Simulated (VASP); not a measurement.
A run of VASP 6.6.1 is set up as follows.

The input INCAR:

```
SYSTEM = InP
ALGO = Normal
DIPOL = 0.5 0.5 0.500
EDIFF = 1E-6
ENCUT = 400
GGA = PE
GGA_COMPAT = .False.
IDIPOL = 3
ISIF = 2
ISMEAR = 0
LASPH = .True.
LCHARG = .False.
LDIPOL = .True.
LREAL = .False.
LWAVE = .False.
NBANDS = 16
NELM = 120
NELMDL = -8
PREC = Accurate
SIGMA = 0.02
```

The input KPOINTS:

```
k-points
0
Gamma
  9 9 1
  0 0 0
```

Contents of POSCAR:

```
InP
1.0
    4.2224375889      0.0000000000      0.0000000000
   -2.1112187945      3.6567382179      0.0000000000
    0.0000000000      0.0000000000     28.0000000000
In P
1 1
Direct
    0.3333333333      0.6666666667      0.5087681043
    0.6666666667      0.3333333333      0.4912318957
```

Potentials or basis: VASP PAW PBE potentials, release 64 (In_d, P).

Command:

```sh
$ cat potpaw_PBE.64/In_d/POTCAR potpaw_PBE.64/P/POTCAR > POTCAR
$ mpirun -np 1 vasp_std > vasp.out
```

Problem. What does it give for the band gap on the k mesh?

Solution. 1.05 eV (least direct gap 1.25 eV).

Caveat: spin-orbit coupling is left out, which moves the levels of the heavy elements.

Timing: the PBE single point behind this (2 atoms in its input) took 1.9 min (wall time) on one MPI rank of Intel Xeon 8481C. The host was shared, so the time is rough.
